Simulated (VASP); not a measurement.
# BN (P6_3/mmc) in VASP: single point with PBE

Aim: the single point of BN with PBE.

Everything below comes from runs of VASP 6.6.1. Logs are shortened: lines on timing, memory, paths and dates and some standing lists are left out, and cuts for length are marked.

## (1) The cell of the first run

The structure is hexagonal, space group P6_3/mmc (No. 194). Conventional cell: a = 2.590 Å, b = 2.590 Å, c = 6.727 Å, α = 90.00°, β = 90.00°, γ = 120.00°. Within 2.0 Å of B (site symmetry -6m2) lie 3 N at 1.50 Å. Within 2.0 Å of N (site symmetry -6m2) lie 3 B at 1.50 Å.

## (2) Single point, PBE (9.77 Å³/atom)

Contents of INCAR:

```
PREC     = Accurate       # precision mode
ENCUT    = 600            # plane-wave cutoff, eV
EDIFF    = 1E-6           # SCF threshold, eV
ISMEAR   = -1             # smearing method
SIGMA    = 0.02           # smearing width, eV
LREAL    = F              # projectors in reciprocal space
LASPH    = T              # aspherical terms in the spheres
NELM     = 120            # most SCF steps
ALGO     = Normal         # electronic algorithm
ISIF     = 2              # what is computed and relaxed
LWAVE    = F              # write WAVECAR
LCHARG   = F              # write CHGCAR
GGA      = PE             # functional
NBANDS   = 16             # bands
GGA_COMPAT= F
```

Contents of KPOINTS:

```
regular mesh
0
Gamma
  13 13 5
```

Contents of POSCAR:

```
BN
1.0
    2.5898165689      0.0000000000      0.0000000000
   -1.2949082845      2.2428469398      0.0000000000
    0.0000000000      0.0000000000      6.7274054023
B N
2 2
Direct
    0.3333333333      0.6666666667      0.2500000000
    0.6666666667      0.3333333333      0.7500000000
    0.3333333333      0.6666666667      0.7500000000
    0.6666666667      0.3333333333      0.2500000000
```

Potentials or basis: VASP PAW PBE potentials, release 64 (B, N).

Started as:

```sh
cat potpaw_PBE.64/B/POTCAR potpaw_PBE.64/N/POTCAR > POTCAR
mpirun -np 1 vasp_std > vasp.out
```

OUTCAR:

```text
PREC = Accurate
   ENCUT = 600
   EDIFF = 1E-6
   ISMEAR = -1
   LREAL = F
   LASPH = T
   NELM = 120
   ISIF = 2
   GGA = PE

 ion  position               nearest neighbor table
   1  0.333  0.667  0.250-   4 1.50   4 1.50   4 1.50
   2  0.667  0.333  0.750-   3 1.50   3 1.50   3 1.50
   3  0.333  0.667  0.750-   2 1.50   2 1.50   2 1.50
   4  0.667  0.333  0.250-   1 1.50   1 1.50   1 1.50

  LATTYP: Found a hexagonal cell.
 ALAT       =     2.5898165689
 C/A-ratio  =     2.5976377953

  Lattice vectors:

 A1 = (   2.5898165689,   0.0000000000,   0.0000000000)
 A2 = (  -1.2949082845,   2.2428469398,   0.0000000000)
 A3 = (   0.0000000000,   0.0000000000,   6.7274054023)

Analysis of symmetry for initial positions (statically):
=====================================================================
 Subroutine PRICEL returns:
 Original cell was already a primitive cell.

 Routine SETGRP: Setting up the symmetry group for a
 hexagonal supercell.

 Subroutine GETGRP returns: Found 24 space group operations
 (whereof 12 operations were pure point group operations)
 out of a pool of 24 trial point group operations.

The static configuration has the point symmetry D_3d.
 The point group associated with its full space group is D_6h.

Analysis of symmetry for dynamics (positions and initial velocities):
=====================================================================
 Subroutine PRICEL returns:
 Original cell was already a primitive cell.

 Routine SETGRP: Setting up the symmetry group for a
 hexagonal supercell.

 Subroutine GETGRP returns: Found 24 space group operations
 (whereof 12 operations were pure point group operations)
 out of a pool of 24 trial point group operations.

The dynamic configuration has the point symmetry D_3d.
 The point group associated with its full space group is D_6h.

 Subroutine INISYM returns: Found 24 space group operations
 (whereof 12 operations are pure point group operations),
 and found     1 'primitive' translations

----------------------------------------------------------------------------------------

                                     Primitive cell

  volume of cell :      39.0766

  direct lattice vectors                    reciprocal lattice vectors
     2.589816569  0.000000000  0.000000000     0.386127733  0.222930950  0.000000000
    -1.294908284  2.242846940  0.000000000     0.000000000  0.445861901  0.000000000
     0.000000000  0.000000000  6.727405402     0.000000000  0.000000000  0.148645717

[... 90 lines left out ...]
   NSW    =      0    number of steps for IOM
   IBRION =     -1    ionic relax: 0-MD 1-quasi-New 2-CG
   NFREE  =      0    steps in history (QN), initial steepest desc. (CG)
   ISIF   =      2    stress and relaxation
   ISYM   =      2    0-nonsym 1-usesym 2-fastsym
   POTIM  = 0.5000    time-step for ionic-motion
   TEBEG  =    0.0;   TEEND  =   0.0 temperature during run
   PSTRESS=    0.0 pullay stress
   NELECT =      16.0000    total number of electrons
   NUPDOWN=      -1.0000    fix difference up-down
   EMIN   =  10.00;   EMAX   =-10.00  energy-range for DOS
   EFERMI =   0.00;   METHOD = LEGACY
   ISMEAR =    -1;   SIGMA  =   0.02  broadening in eV -4-tet -1-fermi 0-gaus
   EFERMI_NEDOS =   21; number of points for ismear=-14 and -15
   IALGO  =     38    algorithm
   IMIX   =      4    mixing-type and parameters
     AMIX     =   0.40;   BMIX     =  1.00
     AMIX_MAG =   1.60;   BMIX_MAG =  1.00
  volume/ion in A,a.u.               =       9.77        65.93
  Fermi-wavevector in a.u.,A,eV,Ry     =   1.215652  2.297250 20.106836  1.477811
  Thomas-Fermi vector in A             =   2.351032
   LORBIT       =      0    0 simple, 1 ext, 2 COOP (PROOUT), +10 PAW based schemes
   GGA     = PE    functional components
   LHFCALC =     F    Hartree Fock is set to
   AEXX    =    0.0000 exact exchange contribution
   IVDW    =     0    specifies the selected vdW correction
   LEPSILON=     F    determine dielectric tensor
   LRPA    =     F    only Hartree local field effects (RPA)
 non-spin polarized calculation
  energy-cutoff  :      600.00
  volume of cell :       39.08
 maximum number of plane-waves:      1318
 NGX is ok and might be reduce to    24

 number of electron      16.0000002 magnetization

 Free energy of the ion-electron system (eV)
  ---------------------------------------------------
  ext. energy  EPLUGINS =         0.00000000
  ---------------------------------------------------
  free energy    TOTEN  =       -34.96295944 eV

  energy without entropy =      -34.96295944  energy(sigma->0) =      -34.96295944

 E-fermi :   2.2096     XC(G=0):  -9.7797

 val. band max:        1.7976867295   @ k =   0.3077   0.3077   0.0000
 cond. band min:       5.9224087892   @ k =   0.4615   0.0769   0.0000
 fundamental gap:      4.1247220596
 Fermi energy:         2.2096470723

 k-point     1 :       0.0000    0.0000    0.0000
  band No.  band energies     occupation
      1     -15.4485      2.00000
      2     -15.1734      2.00000
      3      -3.9285      2.00000
      4      -1.8696      2.00000
      5       0.3168      2.00000
      6       0.3168      2.00000
[... 433 lines left out ...]
      3      -3.1920      2.00000
      4      -1.6199      2.00000
      5      -1.3192      2.00000
      6      -1.2666      2.00000
[... 8 lines left out ...]
     15      14.2119      0.00000
     16      14.3041      0.00000

 [... further k-points ...]

------------------------ aborting loop because EDIFF is reached ----------------------------------------

  FORCE on cell =-STRESS in cart. coord.  units (eV):
  Direction    XX          YY          ZZ          XY          YZ          ZX
  --------------------------------------------------------------------------------------
  -------------------------------------------------------------------------------------
  Total       -6.8150194     -6.8150194      0.5001588      0.0000000     -0.0000000      0.0000000
  in kB     -279.4225424   -279.4225424     20.5070055      0.0000000     -0.0000000      0.0000000
  external PRESSURE =    -179.4460265 kB  Pullay stress =       0.0000000 kB

 VOLUME and BASIS-vectors are now :
 -----------------------------------------------------------------------------
  energy-cutoff  :      600.00
  volume of cell :       39.08
      direct lattice vectors                 reciprocal lattice vectors
     2.589816569  0.000000000  0.000000000     0.386127733  0.222930950  0.000000000
    -1.294908284  2.242846940  0.000000000     0.000000000  0.445861901  0.000000000
     0.000000000  0.000000000  6.727405402     0.000000000  0.000000000  0.148645717

 POSITION                                       TOTAL-FORCE (eV/Angst)
 -----------------------------------------------------------------------------------
     -0.00000      1.49523      1.68185         0.000000     -0.000000      0.000000
      1.29491      0.74762      5.04555        -0.000000      0.000000      0.000000
     -0.00000      1.49523      5.04555         0.000000     -0.000000      0.000000
      1.29491      0.74762      1.68185         0.000000      0.000000      0.000000
 -----------------------------------------------------------------------------------
    total drift:                               -0.000000      0.000000      0.000000

  FREE ENERGIE OF THE ION-ELECTRON SYSTEM (eV)
  ---------------------------------------------------
  free  energy   TOTEN  =       -34.9629594416 eV

  energy  without entropy=      -34.9629594416  energy(sigma->0) =      -34.96295944
```

stdout:

```text
POSCAR found type information on POSCAR B N
 POSCAR found :  2 types and       4 ions
 scaLAPACK will be used
 LDA part: xc-table for (Slater+PW92), standard interpolation
 POSCAR, INCAR and KPOINTS ok, starting setup
 FFT: planning ... GRIDC
 FFT: planning ... GRID_SOFT
 FFT: planning ... GRID
 WAVECAR not read
 entering main loop
```

Wall time 20 s (1 thread of Intel Xeon 8481C, shared host); peak memory 0.19 GiB.

Results:

```
Free energy            : -34.9630 eV
Pressure               : -17.9 GPa
Band gap on the k mesh : 4.12 eV (least direct gap 4.42 eV)
```

Caveat: the stress differs along the axes, from -28 to 2 GPa; this functional lacks dispersion, which binds layers or chains, so the pressure and a relaxed spacing across them are unreliable.
